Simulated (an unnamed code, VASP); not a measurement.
# Two plane-wave programs on Mg2CdTe3

INCAR

```
ALGO = Normal
EDIFF = 1E-6
EDIFFG = -0.01
ENCUT = 600
GGA = PE
IBRION = 2
ISIF = 3
ISMEAR = 0
LASPH = True
LCHARG = False
LREAL = False
LWAVE = False
NELM = 80
NSW = 100
PREC = Accurate
SIGMA = 0.02
```

Contents of KPOINTS:

```
k-points
0
Gamma
  6 6 2
```

The input POSCAR:

```
Mg2CdTe3
1.0
    4.6334553000      0.0000000000      0.0000000000
   -2.3167277000      4.0126900000      0.0000000000
    0.0000000000      0.0000000000     22.6465913000
Mg Cd Te
4 2 6
Direct
    0.3333333000      0.6666667000      0.6642390000
    0.3333333000      0.6666667000      0.9994670000
    0.6666667000      0.3333333000      0.1642390000
    0.6666667000      0.3333333000      0.4994670000
    0.3333333000      0.6666667000      0.3332200000
    0.6666667000      0.3333333000      0.8332200000
    0.3333333000      0.6666667000      0.1242230000
    0.3333333000      0.6666667000      0.4597560000
    0.3333333000      0.6666667000      0.7890940000
    0.6666667000      0.3333333000      0.2890940000
    0.6666667000      0.3333333000      0.6242230000
    0.6666667000      0.3333333000      0.9597560000
```

Input for the unnamed code:

```yaml
crystal:
  lattice:
    - [4.6334553, 0.0, 0.0]
    - [-2.3167277, 4.01269, 0.0]
    - [0.0, 0.0, 22.6465913]
  atoms:
    - { symbol: Mg, position: [0.3333333, 0.6666667, 0.664239] }
    - { symbol: Mg, position: [0.3333333, 0.6666667, 0.999467] }
    - { symbol: Mg, position: [0.6666667, 0.3333333, 0.164239] }
    - { symbol: Mg, position: [0.6666667, 0.3333333, 0.499467] }
    - { symbol: Cd, position: [0.3333333, 0.6666667, 0.33322] }
    - { symbol: Cd, position: [0.6666667, 0.3333333, 0.83322] }
    - { symbol: Te, position: [0.3333333, 0.6666667, 0.124223] }
    - { symbol: Te, position: [0.3333333, 0.6666667, 0.459756] }
    - { symbol: Te, position: [0.3333333, 0.6666667, 0.789094] }
    - { symbol: Te, position: [0.6666667, 0.3333333, 0.289094] }
    - { symbol: Te, position: [0.6666667, 0.3333333, 0.624223] }
    - { symbol: Te, position: [0.6666667, 0.3333333, 0.959756] }
basis:
  ecutwfc: 420
kpoints:
  mp_grid: { grid: [6, 6, 2] }
hamiltonian:
  xc: pbe
scf:
  occupations: { method: gaussian, width: 0.02 }
output:
  forces: true
  stress: true
  eigenvalues: true
  write_density: true
  write_potential: true
  elf: true
  volumetric_format: npy
relax:
  adjacent_minimum: "off"
  f_tol: 0.01
  max_steps: 80
  cell: { stress_tol: 0.05 }
```

Alike in both runs: task relaxation of cell and atoms; functional PBE; k mesh 6 × 6 × 2; occupations gaussian, width 0.02 eV; no spin polarisation.

|  | VASP | unnamed code |
| --- | --- | --- |
| version | VASP 6.6.1 | unnamed code |
| potentials or method | VASP PAW PBE potentials, release 64 (Mg, Cd, Te) | scalar-relativistic, plane waves, PAW |
| plane-wave cutoff (eV) | 600 | 420 |
| valence electrons in the cell | 68 | 176 |

```tsv
	VASP	unnamed code	unnamed code less VASP
gap on the k mesh at the Fermi level, each at its own relaxed structure (eV)	1.48	1.49	+0.007
relaxed volume (Å³/atom)	35.11	35.09	-0.022
relaxed length of the cell vector where the two differ most in proportion (Å)	22.654	22.647	-0.0071
```

VASP's potentials hold 68 valence electrons a cell and the unnamed code's 176, so a difference there can come from the potentials and not from the codes.

Neither program's run includes spin-orbit coupling.

Cost of the runs:

|  | unnamed code | VASP |
| --- | --- | --- |
| wall time | 22 s | not given |
| run on | 4 threads | 1 core |
| processor | Intel Xeon Platinum 8488C (Sapphire Rapids) | AMD EPYC 9R45 (Zen 5) |
| launch command | `dft run input.yaml --threads 4 --pin off --max-ram 8192MiB --backend cpu --events-out ev --progress --plain --runs-dir out` | `mpirun -np 1 vasp_std > vasp.out` |

Each time is that of a single run on a shared host, so it is rough. The unnamed code's time covers its whole relaxation, of 2 steps. The unnamed code was a development build. These times show the scale of the cost.
